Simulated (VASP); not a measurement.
# CdS (Imm2) in VASP: single point with PBEsol

Aim: the single point of CdS with PBEsol.

Everything below comes from runs of VASP 6.6.1. Logs are shortened: lines on timing, memory, paths and dates and some standing lists are left out, and cuts for length are marked.

### Step 1. The cell of the first run

Symmetry: Imm2, No. 44, orthorhombic system. The conventional cell has a = 3.996 Å, b = 4.250 Å, c = 5.652 Å, α = 90.00°, β = 90.00°, γ = 90.00°. Cd (site symmetry mm2) has 4 S at 2.50 to 2.51 Å within 3.3 Å. S (site symmetry mm2) has 4 Cd at 2.50 to 2.51 Å within 3.3 Å.

### Step 2. Single point, PBEsol

INCAR

```
  PREC = Accurate
  ENCUT = 500
  EDIFF = 1E-6
  ISMEAR = 0
  SIGMA = 0.02
  LREAL = False
  LASPH = True
  NELM = 120
  ALGO = Normal
  ISIF = 2
  LWAVE = False
  LCHARG = False
  GGA = PS
  NBANDS = 26
  GGA_COMPAT = False
```

KPOINTS

```
regular mesh
0
Gamma
  8 6 6
```

POSCAR

```
CdS
1.0
    3.9962471574      0.0000000000      0.0000000000
    0.0000000000      5.6515469315      0.0000000000
    0.0000000000      0.0000000000      4.2504357123
Cd S
2 2
Direct
    0.0000000000     -0.0075992263      0.0000058500
    0.5000000000      0.4924007737      0.5000058500
    0.5000000000      0.2575992263      0.0000058500
    0.0000000000      0.7575992263      0.5000058500
```

Potentials or basis: VASP PAW PBE potentials, release 64 (Cd, S).

Launch:

```sh
cat potpaw_PBE.64/Cd/POTCAR potpaw_PBE.64/S/POTCAR > POTCAR
mpirun -np 1 vasp_std > vasp.out
```

OUTCAR:

```text
PREC = Accurate
   ENCUT = 500
   EDIFF = 1E-6
   ISMEAR = 0
   LREAL = False
   LASPH = True
   NELM = 120
   ISIF = 2
   GGA = PS

 ion  position               nearest neighbor table
   1  0.000  0.992  0.000-   3 2.50   3 2.50   4 2.51   4 2.51
   2  0.500  0.492  0.500-   4 2.50   4 2.50   3 2.51   3 2.51
   3  0.500  0.258  0.000-   1 2.50   1 2.50   2 2.51   2 2.51
   4  0.000  0.758  0.500-   2 2.50   2 2.50   1 2.51   1 2.51

  LATTYP: Found a simple orthorhombic cell.
 ALAT       =     3.9962471574
 B/A-ratio  =     1.0636068153
 C/A-ratio  =     1.4142135631

  Lattice vectors:

 A1 = (  -3.9962471574,   0.0000000000,   0.0000000000)
 A2 = (   0.0000000000,   0.0000000000,   4.2504357123)
 A3 = (   0.0000000000,   5.6515469315,   0.0000000000)

Analysis of symmetry for initial positions (statically):
=====================================================================
 Subroutine PRICEL returns following result:

  LATTYP: Found a body centered orthorhombic cell.
 ALAT       =     3.9962471574
 B/A-ratio  =     1.0636068153
 C/A-ratio  =     1.4142135631

  Lattice vectors:

 A1 = (   1.9981235787,   2.8257734658,   2.1252178561)
 A2 = (  -1.9981235787,   2.8257734657,  -2.1252178561)
 A3 = (  -1.9981235787,  -2.8257734658,   2.1252178562)

   2 primitive cells build up your supercell.

 Routine SETGRP: Setting up the symmetry group for a
 simple orthorhombic supercell.

 Subroutine GETGRP returns: Found  4 space group operations
 (whereof  2 operations were pure point group operations)
 out of a pool of  8 trial point group operations.

The static configuration has the point symmetry C_1h.
 The point group associated with its full space group is C_2v.

Analysis of symmetry for dynamics (positions and initial velocities):
=====================================================================
 Subroutine PRICEL returns following result:

  LATTYP: Found a body centered orthorhombic cell.
 ALAT       =     3.9962471574
 B/A-ratio  =     1.0636068153
 C/A-ratio  =     1.4142135631

  Lattice vectors:

 A1 = (   1.9981235787,   2.8257734658,   2.1252178561)
 A2 = (  -1.9981235787,   2.8257734657,  -2.1252178561)
 A3 = (  -1.9981235787,  -2.8257734658,   2.1252178562)

   2 primitive cells build up your supercell.

 Routine SETGRP: Setting up the symmetry group for a
 simple orthorhombic supercell.

 Subroutine GETGRP returns: Found  4 space group operations
 (whereof  2 operations were pure point group operations)
 out of a pool of  8 trial point group operations.

The dynamic configuration has the point symmetry C_1h.
 The point group associated with its full space group is C_2v.

 Subroutine INISYM returns: Found  4 space group operations
 (whereof  2 operations are pure point group operations),
 and found     2 'primitive' translations

----------------------------------------------------------------------------------------

                                     Primitive cell

  volume of cell :      47.9980

  direct lattice vectors                    reciprocal lattice vectors
     1.998123579  2.825773466  2.125217856    -0.000000000  0.176942705  0.235269998
    -1.998123579  2.825773466 -2.125217856    -0.250234773  0.176942705  0.000000000
    -1.998123579 -2.825773466  2.125217856    -0.250234773  0.000000000  0.235269998

  length of vectors
     4.061286059  4.061286059  4.061286059     0.294381882  0.306473755  0.343466757

  position of ions in fractional coordinates (direct lattice)
     0.992406624  0.992400774  0.000005850
     0.257605076  0.757599226  0.500005850

  ion indices of the primitive-cell ions
   primitive index   ion index
                 1           1
                 2           4

----------------------------------------------------------------------------------------

 KPOINTS: regular mesh

Automatic generation of k-mesh.
 Grid dimensions read from file:
 generate k-points for:    8    6    6

 Generating k-lattice:

  Cartesian coordinates                     Fractional coordinates (reciprocal lattice)
     0.031279347  0.000000000  0.000000000     0.125000000  0.000000000  0.000000000
     0.000000000  0.029490451  0.000000000     0.000000000  0.166666667  0.000000000
     0.000000000  0.000000000  0.039211666     0.000000000  0.000000000  0.166666667

  Length of vectors
     0.031279347  0.029490451  0.039211666

  Shift w.r.t. Gamma in fractional coordinates (k-lattice)
     0.000000000  0.000000000  0.000000000

 Subroutine IBZKPT returns following result:
 ===========================================

 Found     80 irreducible k-points:

 Following reciprocal coordinates:
            Coordinates               Weight
  0.000000  0.000000  0.000000      1.000000
  0.125000  0.000000  0.000000      2.000000
  0.250000  0.000000  0.000000      2.000000
  0.375000  0.000000  0.000000      2.000000
  0.500000  0.000000  0.000000      1.000000
  0.000000  0.166667  0.000000      2.000000
[... 16 lines left out ...]
  0.250000  0.000000  0.166667      4.000000
  0.375000  0.000000  0.166667      4.000000
 [... further k-points ...]
   k-points           NKPTS =     80   k-points in BZ     NKDIM =     80   number of bands    NBANDS=     26
   number of dos      NEDOS =    301   number of ions     NIONS =      4
   total plane-waves  NPLWV =  40320
   dimension x,y,z NGX =    30 NGY =   42 NGZ =   32
   dimension x,y,z NGXF=    60 NGYF=   84 NGZF=   64
   ions per type =               2   2
   NGX,Y,Z   is equivalent  to a cutoff of  12.48, 12.35, 12.52 a.u.
   NGXF,Y,Z  is equivalent  to a cutoff of  24.96, 24.71, 25.03 a.u.
 SYSTEM =  unknown system
   PREC   = accura    normal or accurate (medium, high low for compatibility)
   ISTART =      0    job   : 0-new  1-cont  2-samecut
   ICHARG =      2    charge: 1-file 2-atom 10-const
   ISPIN  =      1    spin polarized calculation?
   LNONCOLLINEAR =      F non collinear calculations
   LSORBIT =      F    spin-orbit coupling
   LASPH  =      T    aspherical Exc in radial PAW
   ENCUT  =  500.0 eV  36.75 Ry    6.06 a.u.   7.29 10.30  7.75*2*pi/ulx,y,z
   NELM   =    120;   NELMIN=  2; NELMDL= -5     # of ELM steps
   EDIFF  = 0.1E-05   stopping-criterion for ELM
   LREAL  =      F    real-space projection
[... 7 lines left out ...]
   TEBEG  =    0.0;   TEEND  =   0.0 temperature during run
   PSTRESS=    0.0 pullay stress
   NELECT =      36.0000    total number of electrons
   NUPDOWN=      -1.0000    fix difference up-down
   EMIN   =  10.00;   EMAX   =-10.00  energy-range for DOS
   EFERMI =   0.00;   METHOD = LEGACY
   ISMEAR =     0;   SIGMA  =   0.02  broadening in eV -4-tet -1-fermi 0-gaus
   EFERMI_NEDOS =   21; number of points for ismear=-14 and -15
   IALGO  =     38    algorithm
   IMIX   =      4    mixing-type and parameters
     AMIX     =   0.40;   BMIX     =  1.00
     AMIX_MAG =   1.60;   BMIX_MAG =  1.00
  volume/ion in A,a.u.               =      24.00       161.95
  Fermi-wavevector in a.u.,A,eV,Ry     =   1.180569  2.230951 18.963019  1.393743
  Thomas-Fermi vector in A             =   2.316859
   LORBIT       =      0    0 simple, 1 ext, 2 COOP (PROOUT), +10 PAW based schemes
   GGA     = PS    functional components
   LHFCALC =     F    Hartree Fock is set to
   AEXX    =    0.0000 exact exchange contribution
   IVDW    =     0    specifies the selected vdW correction
   LEPSILON=     F    determine dielectric tensor
   LRPA    =     F    only Hartree local field effects (RPA)
 non-spin polarized calculation
 Gauss-broadening in eV      SIGMA  =   0.02
  energy-cutoff  :      500.00
  volume of cell :       96.00
 maximum number of plane-waves:      2463
 NGX is ok and might be reduce to    30

 number of electron      36.0000017 magnetization

 Free energy of the ion-electron system (eV)
  ---------------------------------------------------
  ext. energy  EPLUGINS =         0.00000000
  ---------------------------------------------------
  free energy    TOTEN  =       -13.57138338 eV

  energy without entropy =      -13.57138338  energy(sigma->0) =      -13.57138338

 E-fermi :   1.7046     XC(G=0):  -9.5409

 val. band max:        1.5884193366   @ k =   0.0000   0.0000   0.0000
 cond. band min:       2.5395823635   @ k =   0.0000   0.0000   0.0000
 fundamental gap:      0.9511630269
 Fermi energy:         1.7046496028

 k-point     1 :       0.0000    0.0000    0.0000
  band No.  band energies     occupation
      1     -11.0814      2.00000
      2     -10.4565      2.00000
      3      -6.3791      2.00000
      4      -6.3417      2.00000
      5      -6.3290      2.00000
      6      -6.1475      2.00000
[... 18 lines left out ...]
     25      10.9424      0.00000
     26      12.2727      0.00000

 k-point     2 :       0.1250    0.0000    0.0000
  band No.  band energies     occupation
      1     -11.0322      2.00000
      2     -10.4562      2.00000
      3      -6.3633      2.00000
      4      -6.3242      2.00000
      5      -6.2922      2.00000
      6      -6.1434      2.00000
[... 18 lines left out ...]
     25      10.5982      0.00000
     26      11.4683      0.00000

 k-point     3 :       0.2500    0.0000    0.0000
  band No.  band energies     occupation
      1     -10.9024      2.00000
      2     -10.4642      2.00000
      3      -6.3191      2.00000
      4      -6.2761      2.00000
      5      -6.1768      2.00000
      6      -6.1600      2.00000
[... 18 lines left out ...]
     25       9.9988      0.00000
     26      10.3941      0.00000

 k-point     4 :       0.3750    0.0000    0.0000
  band No.  band energies     occupation
      1     -10.7384      2.00000
      2     -10.5032      2.00000
      3      -6.2542      2.00000
      4      -6.2251      2.00000
      5      -6.1813      2.00000
      6      -6.0972      2.00000
[... 18 lines left out ...]
     25       9.0173      0.00000
     26       9.5475      0.00000

 k-point     5 :       0.5000    0.0000    0.0000
  band No.  band energies     occupation
      1     -10.5945      2.00000
      2     -10.5945      2.00000
      3      -6.1965      2.00000
      4      -6.1965      2.00000
      5      -6.1776      2.00000
      6      -6.1776      2.00000
[... 18 lines left out ...]
     25       8.9607      0.00000
     26       8.9607      0.00000

 k-point     6 :       0.0000    0.1667    0.0000
  band No.  band energies     occupation
      1     -11.0384      2.00000
      2     -10.4960      2.00000
      3      -6.3558      2.00000
      4      -6.3253      2.00000
      5      -6.3093      2.00000
      6      -6.1398      2.00000
[... 427 lines left out ...]
 k-point    21 :       0.0000    0.0000    0.1667
  band No.  band energies     occupation
      1     -11.0052      2.00000
      2     -10.4637      2.00000
      3      -6.3352      2.00000
      4      -6.3080      2.00000
      5      -6.2909      2.00000
      6      -6.1281      2.00000
[... 18 lines left out ...]
     25      10.4409      0.00000
     26      11.2947      0.00000

 k-point    22 :       0.1250    0.0000    0.1667
  band No.  band energies     occupation
      1     -10.9592      2.00000
      2     -10.4602      2.00000
      3      -6.3220      2.00000
      4      -6.2794      2.00000
      5      -6.2633      2.00000
      6      -6.1187      2.00000
[... 18 lines left out ...]
     25      10.0462      0.00000
     26      10.0898      0.00000

 k-point    23 :       0.2500    0.0000    0.1667
  band No.  band energies     occupation
      1     -10.8385      2.00000
      2     -10.4594      2.00000
      3      -6.2836      2.00000
      4      -6.2149      2.00000
      5      -6.1681      2.00000
      6      -6.1358      2.00000
[... 18 lines left out ...]
     25       9.1804      0.00000
     26       9.7852      0.00000

 k-point    24 :       0.3750    0.0000    0.1667
  band No.  band energies     occupation
      1     -10.6885      2.00000
      2     -10.4853      2.00000
      3      -6.2296      2.00000
      4      -6.1571      2.00000
      5      -6.1540      2.00000
      6      -6.0901      2.00000
[... 18 lines left out ...]
     25       9.7097      0.00000
     26      10.4396      0.00000

 [... further k-points ...]

------------------------ aborting loop because EDIFF is reached ----------------------------------------

  FORCE on cell =-STRESS in cart. coord.  units (eV):
  Direction    XX          YY          ZZ          XY          YZ          ZX
  --------------------------------------------------------------------------------------
  -------------------------------------------------------------------------------------
  Total        2.1057197      1.4656530      0.2672484      0.0000000      0.0000000      0.0000000
  in kB       35.1445512     24.4618113      4.4603871      0.0000000      0.0000000      0.0000000
  external PRESSURE =      21.3555832 kB  Pullay stress =       0.0000000 kB

 VOLUME and BASIS-vectors are now :
 -----------------------------------------------------------------------------
  energy-cutoff  :      500.00
  volume of cell :       96.00
      direct lattice vectors                 reciprocal lattice vectors
     3.996247157  0.000000000  0.000000000     0.250234773  0.000000000  0.000000000
     0.000000000  5.651546932  0.000000000     0.000000000  0.176942705  0.000000000
     0.000000000  0.000000000  4.250435712     0.000000000  0.000000000  0.235269998

 POSITION                                       TOTAL-FORCE (eV/Angst)
 -----------------------------------------------------------------------------------
      0.00000      5.60860      0.00002        -0.000000     -0.004385     -0.000000
      1.99812      2.78283      2.12524        -0.000000     -0.004385     -0.000000
      1.99812      1.45583      0.00002         0.000000      0.004385     -0.000000
      0.00000      4.28161      2.12524         0.000000      0.004385      0.000000
 -----------------------------------------------------------------------------------
    total drift:                                0.000000      0.001360      0.000003

  FREE ENERGIE OF THE ION-ELECTRON SYSTEM (eV)
  ---------------------------------------------------
  free  energy   TOTEN  =       -13.5713833779 eV

  energy  without entropy=      -13.5713833779  energy(sigma->0) =      -13.57138338
```

Wall time 4 min (1 thread of Intel Xeon 8259CL, shared host); peak memory 0.29 GiB.

Results:

- Free energy: -13.5714 eV
- Pressure: 2.1 GPa
- Largest force: 0.004 eV/Å
- Band gap on the k mesh: 0.95 eV

Forces on the atoms (eV/Å):
```
Cd   0.000 -0.004  0.000
Cd   0.000 -0.004  0.000
S    0.000  0.004  0.000
S    0.000  0.004  0.000
```

Stress tensor (GPa, compression positive):
```
3.51 0.00 0.00
0.00 2.45 0.00
0.00 0.00 0.45
```

Levels at points of the mesh, in eV from the valence-band top:
| k point | band 16 | band 17 | band 18 | band 19 | band 20 | band 21 |
| --- | --- | --- | --- | --- | --- | --- |
| (0.00, 0.00, 0.00) | -0.24 | -0.05 | 0.00 | 0.95 | 2.92 | 4.27 |
| (0.50, 0.00, 0.00) | -2.12 | -1.16 | -1.16 | 3.92 | 3.92 | 5.75 |
| (0.00, 0.50, 0.00) | -1.46 | -1.03 | -1.03 | 3.40 | 3.40 | 4.61 |
| (0.50, 0.50, 0.00) | -1.14 | -0.80 | -0.80 | 2.62 | 2.62 | 6.55 |
| (0.00, 0.00, 0.50) | -2.28 | -0.80 | -0.80 | 4.39 | 4.39 | 5.91 |
| (0.50, 0.00, 0.50) | -2.08 | -2.02 | -2.02 | 3.27 | 3.27 | 4.28 |
| (0.00, 0.50, 0.50) | -0.87 | -0.76 | -0.76 | 3.05 | 3.05 | 6.91 |
| (0.50, 0.50, 0.50) | -2.56 | -2.41 | -2.41 | 5.28 | 5.28 | 5.47 |

Caveat: the PAW data sets were made with another functional, which shifts forces and pressure a little.
